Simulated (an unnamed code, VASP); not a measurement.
## Ca4As3 in VASP and in the unnamed code

File INCAR:

```
SYSTEM = Ca4As3
PREC = Accurate
ENCUT = 510
EDIFF = 1E-7
ISMEAR = 0
SIGMA = 0.1
LREAL = .False.
LASPH = .True.
NELM = 120
ALGO = Normal
ISIF = 3
LWAVE = .False.
LCHARG = .False.
GGA = PE
IBRION = 2
NSW = 90
EDIFFG = -0.04
GGA_COMPAT = .False.
NELMIN = 4
```

KPOINTS

```
regular mesh
0
Gamma
  3 3 4
  0 0 0
```

POSCAR

```
Ca4As3
1.0
    5.7932081600      0.0000000000      0.0000000000
   -2.8966040800      5.0170654400      0.0000000000
    0.0000000000      0.0000000000      6.8052174100
Ca As
4 3
Direct
    0.3333333300      0.6666666700      0.7771939700
    0.3333333300      0.6666666700      0.2228060300
    0.6666666700      0.3333333300      0.2228060300
    0.6666666700      0.3333333300      0.7771939700
    0.6558253200      0.0000000000      0.0000000000
    0.0000000000      0.6558253200      0.0000000000
    0.3441746800      0.3441746800      0.0000000000
```

Input for the unnamed code:

```yaml
crystal:
  lattice:
    - [5.79320816, 0.0, 0.0]
    - [-2.89660408, 5.01706544, 0.0]
    - [0.0, 0.0, 6.80521741]
  atoms:
    - { symbol: Ca, position: [0.33333333, 0.66666667, 0.77719397] }
    - { symbol: Ca, position: [0.33333333, 0.66666667, 0.22280603] }
    - { symbol: Ca, position: [0.66666667, 0.33333333, 0.22280603] }
    - { symbol: Ca, position: [0.66666667, 0.33333333, 0.77719397] }
    - { symbol: As, position: [0.65582532, 0.0, 0.0] }
    - { symbol: As, position: [0.0, 0.65582532, 0.0] }
    - { symbol: As, position: [0.34417468, 0.34417468, 0.0] }
basis:
  ecutwfc: 420
kpoints:
  mp_grid: { grid: [3, 3, 4] }
hamiltonian:
  xc: pbe
scf:
  occupations: { method: gaussian, width: 0.1 }
  lower_state_search: "off"
output:
  forces: true
  stress: true
  eigenvalues: true
relax:
  adjacent_minimum: "off"
  f_tol: 0.04
  max_steps: 70
  cell: { stress_tol: 0.4 }
```

Alike in both runs: task relaxation of cell and atoms; functional PBE; k mesh 3 × 3 × 4; occupations gaussian, width 0.1 eV; no spin polarisation.

|  | VASP | unnamed code |
| --- | --- | --- |
| version | VASP 6.6.1 | unnamed code |
| potentials or method | VASP PAW PBE potentials, release 64 (Ca_sv, As_d) | scalar-relativistic, plane waves, PAW |
| plane-wave cutoff (eV) | 510 | 420 |
| valence electrons in the cell | 85 | 85 |

```tsv
	VASP	unnamed code	unnamed code less VASP
gap on the k mesh at the Fermi level, each at its own relaxed structure (eV)	none	none	-
relaxed volume (Å³/atom)	37.41	36.82	-0.591
relaxed length of the cell vector where the two differ most in proportion (Å)	6.326	6.289	-0.0376
```

A gap of «none» marks a metal or a gap that the smearing closes.

The k mesh is coarse, so the values compare programs but aren't converged. Noted on VASP's run: the volume moved by over 15 %.

Time and hardware:

|  | VASP | unnamed code |
| --- | --- | --- |
| wall time | not given | 166 s |
| run on | 1 core | 1 thread |
| processor | Intel Xeon Platinum 8259CL (Skylake/Cascade Lake) | Intel Xeon at 2.5 GHz (Skylake/Cascade Lake) |
| launch command | `mpirun -np 1 vasp_std > vasp.out` | `dft run input.yaml --threads 1 --pin off --max-ram 2560MiB --backend cpu --events-out ev --progress --plain --runs-dir out` |

Each time is that of a single run on a shared host, so it is rough. The unnamed code's time covers its whole relaxation, of 8 steps. The unnamed code was a development build. These times show the scale of the cost.
